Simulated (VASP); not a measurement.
## Mo: single point with PBE

The system is Mo.

```
CELL_PARAMETERS angstrom
-1.51249 1.51249 1.51249
1.51249 -1.51249 1.51249
1.51249 1.51249 -1.51249
ATOMIC_POSITIONS crystal
Mo 0.00000 0.00000 0.00000
```

```yaml
Program: VASP 6.6.1
Task: single point
Functional: PBE
Potentials_or_basis: VASP PAW PBE potentials, release 64 (Mo_sv)
Cutoff: 520 eV
k_mesh: 20 × 20 × 20
Occupations: fermi-dirac, width 0.1 eV
Spin: no spin polarisation
Dipole_correction: no
Further_INCAR_settings: ALGO = Normal; EDIFF = 1e-06; NBANDS = 13
```

```
Pressure               : 45.9 GPa
Band gap on the k mesh : zero (bands 7 and 8 overlap by 6.35 eV)
```

Levels at points of the mesh, in eV from the Fermi level:
| k point | band 5 | band 6 | band 7 | band 8 | band 9 | band 10 |
| --- | --- | --- | --- | --- | --- | --- |
| (0.00, 0.00, 0.00) | -7.63 | -1.66 | -1.66 | -1.66 | 1.84 | 1.84 |
| (0.50, 0.00, 0.00) | -6.14 | -4.07 | 1.95 | 2.15 | 2.69 | 5.62 |
| (0.50, 0.50, 0.50) | -6.50 | -6.50 | 4.68 | 4.68 | 4.68 | 10.05 |

Wall time 15 s on 1 thread of Intel(R) Xeon(R) 6975P-C (Granite Rapids) (shared host), peak memory 0.16 GiB.

Caveat: the cell stands under pressure.
